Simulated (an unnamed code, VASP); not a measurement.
## MgO in VASP and in the unnamed code

File POSCAR:

```
MgO
1.0
    3.2882172281      0.0000000000      0.0000000000
   -1.6441086140      2.8476796527      0.0000000000
    0.0000000000      0.0000000000      5.2357409258
Mg O
2 2
Direct
    0.3333333333      0.6666666667     -0.0046168636
    0.6666666667      0.3333333333      0.4953831364
    0.3333333333      0.6666666667      0.3796168636
    0.6666666667      0.3333333333      0.8796168636
```

Contents of INCAR.step1:

```
SYSTEM = MgO
ALGO     = Normal         ! electronic algorithm
EDIFF    = 1E-5           ! SCF threshold, eV
ENCUT    = 520            ! plane-wave cutoff, eV
GGA      = PE             ! functional
ISIF     = 2              ! what is computed and relaxed
ISMEAR   = 0              ! smearing method
LASPH    = .True.         ! aspherical terms in the spheres
LCHARG   = .False.        ! write CHGCAR
LREAL    = .False.        ! projectors in reciprocal space
LWAVE    = .True.         ! write WAVECAR
NBANDS   = 16             ! bands
NELM     = 100            ! most SCF steps
PREC     = Accurate       ! precision mode
SIGMA    = 0.01           ! smearing width, eV
```

INCAR.step2

```
SYSTEM = MgO
ALGO     = Normal         ! electronic algorithm
EDIFF    = 1E-6           ! SCF threshold, eV
ENCUT    = 520            ! plane-wave cutoff, eV
GGA      = PE             ! functional
HFSCREEN = 0.2079         ! screening, 1/A
ISIF     = 2              ! what is computed and relaxed
ISMEAR   = 0              ! smearing method
ISTART   = 1            
LASPH    = .True.         ! aspherical terms in the spheres
LCHARG   = .False.        ! write CHGCAR
LHFCALC  = .True.         ! exact exchange
LREAL    = .False.        ! projectors in reciprocal space
LWAVE    = .False.        ! write WAVECAR
NBANDS   = 16             ! bands
NELM     = 100            ! most SCF steps
PREC     = Accurate       ! precision mode
PRECFOCK = Normal       
SIGMA    = 0.01           ! smearing width, eV
```

KPOINTS

```
k-points
0
Gamma
  6 6 4
  0 0 0
```

Input for the unnamed code:

```yaml
crystal:
  lattice:
    - [3.2882172281, 0.0, 0.0]
    - [-1.644108614, 2.8476796527, 0.0]
    - [0.0, 0.0, 5.2357409258]
  atoms:
    - { symbol: Mg, position: [0.3333333333, 0.6666666667, -0.0046168636] }
    - { symbol: Mg, position: [0.6666666667, 0.3333333333, 0.4953831364] }
    - { symbol: O, position: [0.3333333333, 0.6666666667, 0.3796168636] }
    - { symbol: O, position: [0.6666666667, 0.3333333333, 0.8796168636] }
kpoints:
  mp_grid: { grid: [6, 6, 4] }
  band_path:
    path:
      - [0.0, 0.0, 0.0]
      - [0.5, 0.0, 0.0]
      - [0.3333333333, 0.3333333333, 0.0]
      - [0.0, 0.0, 0.5]
      - [0.5, 0.0, 0.5]
      - [0.3333333333, 0.3333333333, 0.5]
    npoints: 1
hamiltonian:
  xc: hse06
scf:
  occupations: { method: fixed }
  n_extra_bands: 5
output:
  forces: true
  stress: true
  eigenvalues: true
  write_density: true
  write_potential: true
  elf: true
  volumetric_format: npy
```

Change from the starting cell: uniaxial_z strain +4.0%.

Alike in both runs: task single point; functional HSE06; k mesh 6 × 6 × 4; no spin polarisation.

|  | VASP | unnamed code |
| --- | --- | --- |
| version | VASP 6.6.1 | unnamed code |
| potentials or method | VASP PAW PBE potentials, release 64 (Mg, O) | plane waves, PAW |
| plane-wave cutoff (eV) | 520 | 420 |
| occupations | gaussian, width 0.01 eV | fixed |
| valence electrons in the cell | 16 | 32 |

The unnamed code gave:

- gap on the k mesh at the Fermi level (eV): 5.07
- pressure (GPa): -4.1
- traceless stress, the component that is largest in VASP (GPa): -1.50

**Question.** Estimate VASP's values.

**Answer.** gap on the k mesh at the Fermi level (eV): 5.04; pressure (GPa): -4.2; traceless stress, the component that is largest in VASP (GPa): -1.50.

VASP's potentials hold 16 valence electrons a cell and the unnamed code's 32, so a difference there can come from the potentials and not from the codes. The unnamed code's warnings: stress exchange threshold loose, stress scf threshold loose.

How long it took:

- unnamed code: 50 s of wall time on 1 NVIDIA H100 GPU, with 2 threads of an AMD EPYC 7R13 (Zen 3).

Each time is that of a single run on a host shared with other jobs, which can slow it. A run may also have computed things that aren't shown. The unnamed code was a development build.
